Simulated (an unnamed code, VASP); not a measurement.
**SnTe in VASP and in the unnamed code**

```xyz
2
Lattice="0.0000 3.1796 3.1796 3.1796 0.0000 3.1796 3.1796 3.1796 0.0000" Properties=species:S:1:pos:R:3 pbc="T T T"
Sn    0.0000    0.0000    0.0000
Te    3.1796    3.1796    3.1796
```

Change from the starting cell: mode 1 frozen in at +0.000 Å, equal normal strain along x, y and z -0.0083.

Alike in both runs: task single point; functional PBE; k mesh 10 × 10 × 10; occupations gaussian, width 0.03 eV; no spin polarisation.

|  | VASP | unnamed code |
| --- | --- | --- |
| version | VASP 6.6.1 | unnamed code |
| potentials or method | VASP PAW PBE potentials, release 64 (Sn_d, Te) | scalar-relativistic, plane waves, PAW |
| plane-wave cutoff (eV) | 520 | 420 |
| valence electrons in the cell | 20 | 30 |

```tsv
	VASP	unnamed code	unnamed code less VASP
gap on the k mesh at the Fermi level (eV)	0.02	0.02	0.000
least direct gap on the mesh (eV)	0.02	0.02	0.000
pressure (GPa)	0.9	1.0	+0.07
```

VASP's potentials hold 20 valence electrons a cell and the unnamed code's 30, so a difference there can come from the potentials and not from the codes.

Spin-orbit coupling is off throughout.

How long it took:

- unnamed code: 3.5 s of wall time on 1 thread of an Arm Neoverse V1, started by `dft run input.yaml --threads 1 --pin off --max-ram 2048MiB --backend cpu --events-out ev --progress --plain --runs-dir out`.

Each time is that of a single run on a host shared with other jobs, which can slow it. A run may also have computed things that aren't shown. The unnamed code was a development build.
